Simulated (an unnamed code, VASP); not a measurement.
**GeIrRu3 in VASP and in the unnamed code**

The input INCAR:

```
PREC = Accurate
ENCUT = 600
EDIFF = 1E-6
ISMEAR = 0
SIGMA = 0.1
LREAL = F
LASPH = T
NELM = 80
ALGO = Normal
ISIF = 3
LWAVE = F
LCHARG = F
GGA = PE
IBRION = 2
NSW = 90
EDIFFG = -0.04
```

The input KPOINTS:

```
Automatic mesh
0
Gamma
  6 6 4
```

The input POSCAR:

```
GeIrRu3
1.0
    4.5084553700      0.0000000000      0.0000000000
   -2.2542276800      3.9044368800      0.0000000000
    0.0000000000      0.0000000000      4.3130570000
Ge Ru Ir
1 3 1
Direct
    0.0000000000      0.0000000000      0.5000000000
    0.5000000000      0.0000000000      0.0000000000
    0.0000000000      0.5000000000      0.0000000000
    0.5000000000      0.5000000000      0.0000000000
    0.0000000000      0.0000000000      0.0000000000
```

Input for the unnamed code:

```yaml
crystal:
  lattice:
    - [4.50845537, 0.0, 0.0]
    - [-2.25422768, 3.90443688, 0.0]
    - [0.0, 0.0, 4.313057]
  atoms:
    - { symbol: Ge, position: [0.0, 0.0, 0.5] }
    - { symbol: Ru, position: [0.5, 0.0, 0.0] }
    - { symbol: Ru, position: [0.0, 0.5, 0.0] }
    - { symbol: Ru, position: [0.5, 0.5, 0.0] }
    - { symbol: Ir, position: [0.0, 0.0, 0.0] }
basis:
  ecutwfc: 420
kpoints:
  mp_grid: { grid: [6, 6, 4] }
hamiltonian:
  xc: pbe
scf:
  occupations: { method: gaussian, width: 0.1 }
  lower_state_search: "off"
output:
  forces: true
  stress: true
  eigenvalues: true
relax:
  adjacent_minimum: "off"
  f_tol: 0.04
  max_steps: 70
  cell: { stress_tol: 0.4 }
```

Alike in both runs: task relaxation of cell and atoms; functional PBE; k mesh 6 × 6 × 4; occupations gaussian, width 0.1 eV; no spin polarisation.

```csv
,VASP,unnamed code
version,VASP 6.6.1,unnamed code
potentials or method,"VASP PAW PBE potentials, release 64 (Ge_d, Ru_pv, Ir), cutoff 600 eV","scalar-relativistic, plane waves, PAW"
valence electrons in the cell,65,79
```

```tsv
	VASP	unnamed code	unnamed code less VASP
gap on the k mesh at the Fermi level, each at its own relaxed structure (eV)	none	none	-
relaxed volume (Å³/atom)	21.69	21.68	-0.012
relaxed cell length with the largest relative difference (Å)	4.689	4.685	-0.0037
```

A gap of «none» marks a metal or a gap that the smearing closes. VASP's potentials hold 65 valence electrons a cell and the unnamed code's 79, so a difference there can come from the potentials and not from the codes.

The k mesh is coarse, so the values compare programs but aren't converged. Neither program's run includes spin-orbit coupling. Noted on VASP's run: the volume moved by over 15 %.

Cost of the runs:

- unnamed code: 16 s of wall time on 1 thread of an AMD EPYC 9R45 (Zen 5), started by `dft run input.yaml --threads 1 --pin off --max-ram 2560MiB --backend cpu --events-out ev --progress --plain --runs-dir out`.

Each time is that of a single run on a shared host, so it is rough. The unnamed code's time covers its whole relaxation, of 10 steps. The unnamed code was a development build. These times show the scale of the cost.
